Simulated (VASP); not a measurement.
# AcSb3 (Pm-3m) in VASP: single point with PBEsol

Aim: the single point of AcSb3 with PBEsol.

All numbers are computed with VASP 6.6.1; they aren't measurements. Logs are shortened: lines on timing, memory, paths and dates and some standing lists are left out, and cuts for length are marked.

## Step 1: The cell of the first run

It takes space group Pm-3m (No. 221, cubic). The conventional cell has a = 4.850 Å, b = 4.850 Å, c = 4.850 Å, α = 90.00°, β = 90.00°, γ = 90.00°. Within 4.5 Å of Ac (site symmetry m-3m) lie 12 Sb at 3.43 Å. Sb (site symmetry 4/mmm) has 4 Ac at 3.43 Å and 8 Sb at 3.43 Å within 4.5 Å.

## Step 2: Single point, PBEsol

Input file POSCAR:

```
AcSb3
1.0
    4.8495607925      0.0000000000      0.0000000000
    0.0000000000      4.8495607925      0.0000000000
    0.0000000000      0.0000000000      4.8495607925
Ac Sb
1 3
Direct
    0.0000000000      0.0000000000      0.0000000000
    0.0000000000      0.5000000000      0.5000000000
    0.5000000000      0.5000000000      0.0000000000
    0.5000000000      0.0000000000      0.5000000000
```

Input file INCAR.step1:

```
SYSTEM = AcSb3
  PREC = Accurate
  ENCUT = 520
  EDIFF = 1E-6
  ISMEAR = 0
  SIGMA = 0.05
  LREAL = .False.
  LASPH = .True.
  NELM = 100
  ALGO = Normal
  ISIF = 2
  LWAVE = .False.
  LCHARG = .True.
  LMAXMIX = 6
  GGA = PS
  NBANDS = 21
```

Input file KPOINTS.step1:

```
Automatic mesh
0
Gamma
  6 6 6
  0 0 0
```

Input file INCAR.step2:

```
SYSTEM = AcSb3
  PREC = Accurate
  ENCUT = 520
  EDIFF = 1E-6
  ISMEAR = -5
  SIGMA = 0.05
  LREAL = .False.
  LASPH = .True.
  NELM = 100
  ALGO = Normal
  ISIF = 2
  LWAVE = .False.
  LCHARG = .False.
  LMAXMIX = 6
  GGA = PS
  LORBIT = 10
  NBANDS = 21
  NEDOS = 2001
  ICHARG = 11
```

Input file KPOINTS.step2:

```
Automatic mesh
0
Gamma
  9 9 9
  0 0 0
```

Potentials or basis: VASP PAW PBE potentials, release 64 (Ac, Sb).

Command:

```console
> cat potpaw_PBE.64/Ac/POTCAR potpaw_PBE.64/Sb/POTCAR > POTCAR
> cp INCAR.step1 INCAR
> cp KPOINTS.step1 KPOINTS
> mpirun -np 1 vasp_std > vasp.out
> cp INCAR.step2 INCAR
> cp KPOINTS.step2 KPOINTS
> mpirun -np 1 vasp_std > vasp.out
```

OUTCAR:

```text
SYSTEM = AcSb3
   PREC = Accurate
   ENCUT = 520
   EDIFF = 1E-6
   ISMEAR = -5
   LREAL = .False.
   LASPH = .True.
   NELM = 100
   ISIF = 2
   GGA = PS
   LORBIT = 10
   ICHARG = 11

 ion  position               nearest neighbor table
   1  0.000  0.000  0.000-   2 3.43   3 3.43   4 3.43   2 3.43   4 3.43   2 3.43   3 3.43   2 3.43
                             3 3.43   4 3.43   4 3.43   3 3.43
   2  0.000  0.500  0.500-   1 3.43   3 3.43   4 3.43   1 3.43   3 3.43   1 3.43   4 3.43   1 3.43
                             3 3.43   4 3.43   3 3.43   4 3.43
   3  0.500  0.500  0.000-   1 3.43   2 3.43   4 3.43   2 3.43   4 3.43   1 3.43   4 3.43   4 3.43
                             1 3.43   2 3.43   2 3.43   1 3.43
   4  0.500  0.000  0.500-   1 3.43   2 3.43   3 3.43   1 3.43   3 3.43   2 3.43   3 3.43   3 3.43
                             1 3.43   2 3.43   1 3.43   2 3.43

  LATTYP: Found a simple cubic cell.
 ALAT       =     4.8495607925

  Lattice vectors:

 A1 = (   4.8495607925,   0.0000000000,   0.0000000000)
 A2 = (   0.0000000000,   4.8495607925,   0.0000000000)
 A3 = (   0.0000000000,   0.0000000000,   4.8495607925)

Analysis of symmetry for initial positions (statically):
=====================================================================
 Subroutine PRICEL returns:
 Original cell was already a primitive cell.

 Routine SETGRP: Setting up the symmetry group for a
 simple cubic supercell.

 Subroutine GETGRP returns: Found 48 space group operations
 (whereof 48 operations were pure point group operations)
 out of a pool of 48 trial point group operations.

The static configuration has the point symmetry O_h .

Analysis of symmetry for dynamics (positions and initial velocities):
=====================================================================
 Subroutine PRICEL returns:
 Original cell was already a primitive cell.

 Routine SETGRP: Setting up the symmetry group for a
 simple cubic supercell.

 Subroutine GETGRP returns: Found 48 space group operations
 (whereof 48 operations were pure point group operations)
 out of a pool of 48 trial point group operations.

The dynamic configuration has the point symmetry O_h .

 Subroutine INISYM returns: Found 48 space group operations
 (whereof 48 operations are pure point group operations),
 and found     1 'primitive' translations

----------------------------------------------------------------------------------------

                                     Primitive cell

  volume of cell :     114.0531

  direct lattice vectors                    reciprocal lattice vectors
     4.849560793  0.000000000  0.000000000     0.206204241  0.000000000  0.000000000
     0.000000000  4.849560793  0.000000000     0.000000000  0.206204241  0.000000000
     0.000000000  0.000000000  4.849560793     0.000000000  0.000000000  0.206204241

  length of vectors
     4.849560793  4.849560793  4.849560793     0.206204241  0.206204241  0.206204241

  position of ions in fractional coordinates (direct lattice)
     0.000000000  0.000000000  0.000000000
     0.000000000  0.500000000  0.500000000
     0.500000000  0.500000000  0.000000000
     0.500000000  0.000000000  0.500000000

  ion indices of the primitive-cell ions
   primitive index   ion index
                 1           1
                 2           2
                 3           3
                 4           4

----------------------------------------------------------------------------------------

 KPOINTS: Automatic mesh

Automatic generation of k-mesh.
 Grid dimensions read from file:
 generate k-points for:    9    9    9

 Generating k-lattice:

  Cartesian coordinates                     Fractional coordinates (reciprocal lattice)
     0.022911582  0.000000000  0.000000000     0.111111111  0.000000000  0.000000000
     0.000000000  0.022911582  0.000000000     0.000000000  0.111111111  0.000000000
     0.000000000  0.000000000  0.022911582     0.000000000  0.000000000  0.111111111

  Length of vectors
     0.022911582  0.022911582  0.022911582

  Shift w.r.t. Gamma in fractional coordinates (k-lattice)
     0.000000000  0.000000000  0.000000000

 TETIRR: Found    353 inequivalent tetrahedra from     4374

 Subroutine IBZKPT returns following result:
 ===========================================

 Found     35 irreducible k-points:

 Following reciprocal coordinates:
            Coordinates               Weight
  0.000000  0.000000  0.000000      1.000000
  0.111111  0.000000  0.000000      6.000000
  0.222222  0.000000  0.000000      6.000000
  0.333333  0.000000  0.000000      6.000000
  0.444444  0.000000  0.000000      6.000000
  0.111111  0.111111  0.000000     12.000000
[... 16 lines left out ...]
  0.333333  0.333333  0.111111     24.000000
  0.444444  0.333333  0.111111     48.000000
 [... further k-points ...]
   k-points           NKPTS =     35   k-points in BZ     NKDIM =     35   number of bands    NBANDS=     21
   number of dos      NEDOS =   2001   number of ions     NIONS =      4
   total plane-waves  NPLWV =  46656
   dimension x,y,z NGX =    36 NGY =   36 NGZ =   36
   dimension x,y,z NGXF=    72 NGYF=   72 NGZF=   72
   ions per type =               1   3
   NGX,Y,Z   is equivalent  to a cutoff of  12.34, 12.34, 12.34 a.u.
   NGXF,Y,Z  is equivalent  to a cutoff of  24.68, 24.68, 24.68 a.u.
 SYSTEM =  AcSb3
   PREC   = accura    normal or accurate (medium, high low for compatibility)
   ISTART =      0    job   : 0-new  1-cont  2-samecut
   ICHARG =     11    charge: 1-file 2-atom 10-const
   ISPIN  =      1    spin polarized calculation?
   LNONCOLLINEAR =      F non collinear calculations
   LSORBIT =      F    spin-orbit coupling
   LASPH  =      T    aspherical Exc in radial PAW
   ENCUT  =  520.0 eV  38.22 Ry    6.18 a.u.   9.02  9.02  9.02*2*pi/ulx,y,z
   NELM   =    100;   NELMIN=  2; NELMDL=  0     # of ELM steps
   EDIFF  = 0.1E-05   stopping-criterion for ELM
   LREAL  =      F    real-space projection
   EDIFFG = 0.1E-04   stopping-criterion for IOM
   NSW    =      0    number of steps for IOM
   IBRION =     -1    ionic relax: 0-MD 1-quasi-New 2-CG
   NFREE  =      0    steps in history (QN), initial steepest desc. (CG)
   ISIF   =      2    stress and relaxation
   ISYM   =      2    0-nonsym 1-usesym 2-fastsym
   POTIM  = 0.5000    time-step for ionic-motion
   TEBEG  =    0.0;   TEEND  =   0.0 temperature during run
   PSTRESS=    0.0 pullay stress
   NELECT =      26.0000    total number of electrons
   NUPDOWN=      -1.0000    fix difference up-down
   EMIN   =  10.00;   EMAX   =-10.00  energy-range for DOS
   EFERMI =   0.00;   METHOD = LEGACY
   ISMEAR =    -5;   SIGMA  =   0.05  broadening in eV -4-tet -1-fermi 0-gaus
   EFERMI_NEDOS =   21; number of points for ismear=-14 and -15
   IALGO  =     38    algorithm
   IMIX   =      4    mixing-type and parameters
     AMIX     =   0.40;   BMIX     =  1.00
     AMIX_MAG =   1.60;   BMIX_MAG =  1.00
  volume/ion in A,a.u.               =      28.51       192.42
  Fermi-wavevector in a.u.,A,eV,Ry     =   1.000070  1.889857 13.607719  1.000139
  Thomas-Fermi vector in A             =   2.132402
   LORBIT       =     10    0 simple, 1 ext, 2 COOP (PROOUT), +10 PAW based schemes
   GGA     = PS    functional components
   LHFCALC =     F    Hartree Fock is set to
   AEXX    =    0.0000 exact exchange contribution
   IVDW    =     0    specifies the selected vdW correction
   LEPSILON=     F    determine dielectric tensor
   LRPA    =     F    only Hartree local field effects (RPA)
 non-spin polarized calculation
 Fermi weights with tetrahedron method with Bloechl corrections
  energy-cutoff  :      520.00
  volume of cell :      114.05
 maximum number of plane-waves:      3088

 number of electron      26.0000001 magnetization

 Free energy of the ion-electron system (eV)
  ---------------------------------------------------
  ext. energy  EPLUGINS =         0.00000000
  ---------------------------------------------------
  free energy    TOTEN  =       -20.69371423 eV

  energy without entropy =      -20.69371423  energy(sigma->0) =      -20.69371423

 E-fermi :   8.3988     XC(G=0): -10.4458

 val. band max:        8.6120745809   @ k =   0.3333   0.3333   0.3333
 cond. band min:       8.2756937564   @ k =   0.2222   0.2222   0.1111
 fundamental gap:     -0.3363808245
 Fermi energy:         8.3988118305

 k-point     1 :       0.0000    0.0000    0.0000
  band No.  band energies     occupation
      1     -26.7422      2.00000
      2      -6.6439      2.00000
      3      -6.6439      2.00000
      4      -6.6439      2.00000
      5      -3.4249      2.00000
      6       0.6130      2.00000
[... 13 lines left out ...]
     20      11.4681      0.00000
     21      11.4681      0.00000

 k-point     2 :       0.1111    0.0000    0.0000
  band No.  band energies     occupation
      1     -26.7418      2.00000
      2      -6.6936      2.00000
      3      -6.6389      2.00000
      4      -6.6389      2.00000
      5      -3.3050      2.00000
      6       0.4524      2.00000
[... 13 lines left out ...]
     20      11.1321      0.00000
     21      11.2247      0.00000

 k-point     3 :       0.2222    0.0000    0.0000
  band No.  band energies     occupation
      1     -26.7409      2.00000
      2      -6.8106      2.00000
      3      -6.6262      2.00000
      4      -6.6262      2.00000
      5      -2.9750      2.00000
      6       0.0176      2.00000
[... 13 lines left out ...]
     20      11.4328      0.00000
     21      11.4373      0.00000

 k-point     4 :       0.3333    0.0000    0.0000
  band No.  band energies     occupation
      1     -26.7399      2.00000
      2      -6.9312      2.00000
      3      -6.6117      2.00000
      4      -6.6117      2.00000
      5      -2.4942      2.00000
      6      -0.5816      2.00000
[... 13 lines left out ...]
     20      12.5273      0.00000
     21      12.5287      0.00000

 k-point     5 :       0.4444    0.0000    0.0000
  band No.  band energies     occupation
      1     -26.7393      2.00000
      2      -7.0041      2.00000
      3      -6.6022      2.00000
      4      -6.6022      2.00000
      5      -1.9229      2.00000
      6      -1.2283      2.00000
[... 13 lines left out ...]
     20      12.5238      0.00000
     21      13.3464      0.00000
[... 382 lines left out ...]
     20      12.7144      0.00000
     21      13.2583      0.00000

 k-point    22 :       0.4444    0.2222    0.1111
  band No.  band energies     occupation
      1     -26.7376      2.00000
      2      -6.9431      2.00000
      3      -6.7229      2.00000
      4      -6.6184      2.00000
      5      -1.6970      2.00000
      6      -0.9209      2.00000
[... 13 lines left out ...]
     20      12.7112      0.00000
     21      13.0769      0.00000

 k-point    23 :       0.3333    0.3333    0.1111
  band No.  band energies     occupation
      1     -26.7372      2.00000
      2      -6.8611      2.00000
      3      -6.8202      2.00000
      4      -6.6139      2.00000
      5      -1.8325      2.00000
      6      -0.3320      2.00000
[... 13 lines left out ...]
     20      12.9630      0.00000
     21      13.4145      0.00000

 k-point    24 :       0.4444    0.3333    0.1111
  band No.  band energies     occupation
      1     -26.7365      2.00000
      2      -6.9033      2.00000
      3      -6.8163      2.00000
      4      -6.6037      2.00000
      5      -1.5340      2.00000
      6      -0.6921      2.00000
[... 13 lines left out ...]
     20      12.9320      0.00000
     21      13.3107      0.00000

 [... further k-points ...]

------------------------ aborting loop because EDIFF is reached ----------------------------------------

  FORCE on cell =-STRESS in cart. coord.  units (eV):
  Direction    XX          YY          ZZ          XY          YZ          ZX
  --------------------------------------------------------------------------------------
  -------------------------------------------------------------------------------------
  Total        0.1440155      0.1440155      0.1440155      0.0000000      0.0000000     -0.0000000
  in kB        2.0230774      2.0230774      2.0230774      0.0000000      0.0000000     -0.0000000
  external PRESSURE =       2.0230774 kB  Pullay stress =       0.0000000 kB

 VOLUME and BASIS-vectors are now :
 -----------------------------------------------------------------------------
  energy-cutoff  :      520.00
  volume of cell :      114.05
      direct lattice vectors                 reciprocal lattice vectors
     4.849560793  0.000000000  0.000000000     0.206204241  0.000000000  0.000000000
     0.000000000  4.849560793  0.000000000     0.000000000  0.206204241  0.000000000
     0.000000000  0.000000000  4.849560793     0.000000000  0.000000000  0.206204241

 POSITION                                       TOTAL-FORCE (eV/Angst)
 -----------------------------------------------------------------------------------
      0.00000      0.00000      0.00000         0.000000      0.000000      0.000000
      0.00000      2.42478      2.42478         0.000000      0.000000      0.000000
      2.42478      2.42478      0.00000         0.000000      0.000000      0.000000
      2.42478      0.00000      2.42478         0.000000      0.000000      0.000000
 -----------------------------------------------------------------------------------
    total drift:                               -0.000000     -0.000000     -0.000000

  FREE ENERGIE OF THE ION-ELECTRON SYSTEM (eV)
  ---------------------------------------------------
  free  energy   TOTEN  =       -20.6937142300 eV

  energy  without entropy=      -20.6937142300  energy(sigma->0) =      -20.69371423

 total charge

# of ion       s       p       d       f       tot
--------------------------------------------------
    1        2.054   5.577   0.602   0.140   8.373
    2        1.211   1.173   0.030   0.000   2.415
    3        1.211   1.173   0.030   0.000   2.415
    4        1.211   1.173   0.030   0.000   2.415
--------------------------------------------------
tot          5.688   9.097   0.692   0.140  15.617
```

It took 94 s on 1 thread of Intel Xeon Platinum 8488C (Sapphire Rapids), shared host; peak memory 0.25 GiB.

What came out:

- Valence electrons inside the program's atomic spheres: Ac 8.37; Sb 2.42

Levels at points of the mesh, in eV from the Fermi level:
```
           k point  band 10  band 11  band 12  band 13  band 14  band 15  band 16  band 17
(0.00, 0.00, 0.00)    -3.55    -0.36    -0.36    -0.36     1.34     1.34     1.36     1.57
```

Caveat: the PAW data sets were made with another functional, which shifts forces and pressure a little; spin-orbit coupling is left out, which moves the levels of the heavy elements.
